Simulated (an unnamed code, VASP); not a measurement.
## Two plane-wave programs on MgO

The input INCAR:

```
PREC     = Accurate       # precision mode
ENCUT    = 840            # plane-wave cutoff, eV
EDIFF    = 1E-6           # SCF threshold, eV
ISMEAR   = 0              # smearing method
SIGMA    = 0.05           # smearing width, eV
LREAL    = False          # projectors in reciprocal space
LASPH    = True           # aspherical terms in the spheres
NELM     = 120            # most SCF steps
ALGO     = Normal         # electronic algorithm
ISIF     = 2              # what is computed and relaxed
LWAVE    = False          # write WAVECAR
LCHARG   = True           # write CHGCAR
GGA      = PE             # functional
LELF     = True           # ELF
LVHAR    = True         
NBANDS   = 15             # bands
GGA_COMPAT= False
```

The input KPOINTS:

```
regular mesh
0
Gamma
  10 10 10
```

File POSCAR:

```
MgO
1.0
    0.0000000000      2.0916941252      2.0916941252
    2.0916941252      0.0000000000      2.0916941252
    2.0916941252      2.0916941252      0.0000000000
Mg O
1 1
Direct
    0.0066530921      0.0066530921     -0.0066530921
    0.4898929056      0.4898929056      0.5101070944
```

Input for the unnamed code:

```yaml
crystal:
  lattice:
    - [0.0, 2.0916941252, 2.0916941252]
    - [2.0916941252, 0.0, 2.0916941252]
    - [2.0916941252, 2.0916941252, 0.0]
  atoms:
    - { symbol: Mg, position: [0.0066530921, 0.0066530921, -0.0066530921] }
    - { symbol: O, position: [0.4898929056, 0.4898929056, 0.5101070944] }
basis:
  ecutwfc: 520.0
kpoints:
  mp_grid: { grid: [10, 10, 10] }
hamiltonian:
  xc: pbe
  pseudopotentials: { kind: paw, paw: { folder: soft_1 } }
scf:
  occupations: { method: gaussian, width: 0.05 }
output:
  forces: true
  stress: true
  eigenvalues: true
```

Change from the starting cell: mode 6 frozen in at -0.043 Å, equal normal strain along x, y and z -0.0167.

Alike in both runs: task single point; functional PBE; k mesh 10 × 10 × 10; occupations gaussian, width 0.05 eV; no spin polarisation.

|  | VASP | unnamed code |
| --- | --- | --- |
| version | VASP 6.6.1 | unnamed code |
| potentials or method | VASP PAW PBE potentials, release 64 (Mg_sv, O) | scalar-relativistic, plane waves, PAW |
| plane-wave cutoff (eV) | 840 | 520 |
| valence electrons in the cell | 16 | 16 |

|  | VASP | unnamed code | unnamed code less VASP |
| --- | --- | --- | --- |
| gap on the k mesh at the Fermi level (eV) | 4.94 | 4.95 | +0.007 |
| least direct gap on the mesh (eV) | 4.94 | 4.95 | +0.007 |
| pressure (GPa) | 8.9 | 8.9 | -0.04 |
| traceless stress, the component that is largest in VASP (GPa) | 1.31 | 1.29 | -0.016 |
| rms of the force components (eV/Å) | 0.256 | 0.252 | -0.0045 |

Atom by atom the forces differ by 0.004 eV/Å (rms over components). The functional is the same, so the differences come from potentials, cutoffs and numerics.

Cost of the runs:

|  | unnamed code | VASP |
| --- | --- | --- |
| wall time | 1 s | not given |
| run on | 1 thread | 1 core |
| processor | AMD EPYC 9R45 (Zen 5) | Intel Xeon Platinum 8259CL (Skylake/Cascade Lake) |
| launch command | `dft run input.yaml --threads 1 --pin off --max-ram 2048MiB --backend cpu --events-out ev --progress --plain --runs-dir out` | `mpirun -np 1 vasp_std > vasp.out` |

Each run was timed once on a shared host, so it is rough. A run may also have computed things that aren't shown. The unnamed code was a development build. These times show the scale of the cost.
